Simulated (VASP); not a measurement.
# CuO: relaxation of cell and atoms with PBEsol+U

Crystal: CuO.

```xyz
4
Lattice="2.3418 -1.7113 0.0000 2.3418 1.7113 0.0000 -0.8500 0.0000 5.0579" Properties=species:S:1:pos:R:3 pbc="T T T"
Cu    0.7459   -0.8557    2.5289
Cu    1.1709    0.8557    0.0000
O     1.7043    0.2793    3.7934
O     2.1293   -0.2793    1.2645
```

```yaml
Program: VASP 6.6.1
Task: relaxation of cell and atoms
Functional: PBEsol
Potentials_or_basis: VASP PAW PBE potentials, release 64 (Cu, O)
Cutoff: 600 eV
k_mesh: 10 × 10 × 5
Occupations: fermi-dirac, width 0.05 eV
Spin: no spin polarisation
Hubbard_terms: Cu d U = 5.3 eV
Dipole_correction: no
Further_INCAR_settings: ALGO = Normal; EDIFF = 1e-06; IBRION = 2; EDIFFG = -0.01; NSW = 60; ISIF = 3
```

```
Relaxed volume                        : 10.40 Å³/atom
Relaxed cell                          : a = 2.866 Å, b = 2.866 Å, c = 5.079 Å, α = 91.23°, β = 91.23°, γ = 85.86°
Space group after relaxing (to 0.1 Å) : C2/c (No. 15)
Energy gained by relaxing             : 18.9 meV/atom
Ionic steps                           : 36
Pressure after relaxing               : 0.1 GPa
Band gap on the k mesh                : zero (bands 17 and 18 overlap by 1.03 eV)
```

Stress tensor (GPa, compression positive):
```
0.11 0.00 0.05
0.00 0.13 0.00
0.05 0.00 0.00
```

The path:
```csv
step,energy change (eV),largest force (eV/Å),pressure (GPa),volume (Å³)
1,0.0000,0.2866,-6.37,40.54
2,-0.0243,0.0247,4.78,38.22
3,-0.0365,0.1263,0.32,39.04
4,-0.0387,0.0865,0.31,39.10
5,-0.0403,0.0286,0.25,39.18
6,-0.0405,0.0007,0.33,39.22
7,-0.0422,0.0074,-0.03,39.35
8,-0.0463,0.0200,-0.79,39.75
9,-0.0501,0.0376,-2.16,40.52
10,-0.0512,0.0355,-1.98,40.53
11,-0.0540,0.0308,-1.63,40.55
12,-0.0584,0.0207,-0.87,40.59
13,-0.0627,0.0000,0.75,40.63
14,-0.0628,0.0024,1.09,40.64
15,-0.0654,0.0072,0.67,40.84
16,-0.0687,0.0210,0.04,41.19
17,-0.0705,0.0302,-1.39,41.83
18,-0.0706,0.0266,-0.68,41.56
19,-0.0707,0.0277,-0.75,41.61
20,-0.0722,0.0195,-0.52,41.55
21,-0.0730,0.0122,-0.16,41.50
22,-0.0731,0.0028,0.42,41.38
23,-0.0733,0.0024,0.26,41.43
24,-0.0733,0.0019,0.20,41.42
25,-0.0733,0.0025,0.20,41.42
26,-0.0735,0.0144,-0.15,41.49
27,-0.0735,0.0093,-0.15,41.49
28,-0.0736,0.0201,-0.05,41.46
29,-0.0736,0.0269,0.08,41.43
30,-0.0738,0.0207,0.20,41.44
31,-0.0742,0.0081,0.09,41.46
32,-0.0747,0.0193,0.03,41.50
33,-0.0748,0.0296,0.01,41.52
34,-0.0749,0.0271,0.09,41.53
35,-0.0753,0.0179,0.09,41.55
36,-0.0756,0.0005,0.08,41.59
```

Final structure:
```xyz
4
Lattice="2.0944 -1.9521 0.1304 2.0944 1.9521 0.1304 -0.4641 0.0000 5.0576" Properties=species:S:1:pos:R:3 pbc="T T T"
Cu    2.9095    0.9760    2.7244
Cu    1.0472    0.9760    0.0652
O     1.7463    0.0373    3.9236
O     1.9784   -0.0373    1.3948
```

Levels at points of the mesh, in eV from the Fermi level:
```
           k point  band 15  band 16  band 17  band 18  band 19  band 20
(0.00, 0.00, 0.00)    -2.81    -2.38     0.63     0.83     1.77     6.62
(0.50, 0.00, 0.00)    -2.40    -1.90     0.33     0.56     4.10     6.43
(0.50, 0.50, 0.00)    -1.92    -1.90    -1.76     1.32     2.51     7.88
```

Eigenvalues of the final occupation matrices:
| site | spin | trace | eigenvalues |
| --- | --- | --- | --- |
| site 1 d | 1 | 4.66 | 0.81 0.94 0.97 0.97 0.98 |
| site 1 d | 2 | 4.66 | 0.81 0.94 0.97 0.97 0.98 |
| site 2 d | 1 | 4.66 | 0.81 0.94 0.97 0.97 0.98 |
| site 2 d | 2 | 4.66 | 0.81 0.94 0.97 0.97 0.98 |

Run time: 41 min on 1 thread of Intel(R) Xeon(R) 6975P-C (Granite Rapids), with other jobs on the host, peak memory 0.28 GiB.

Caveat: the PAW data sets were made with another functional, which shifts forces and pressure a little; U without spin polarisation on a metal has little footing. Zero-point motion and thermal expansion aren't in these numbers.
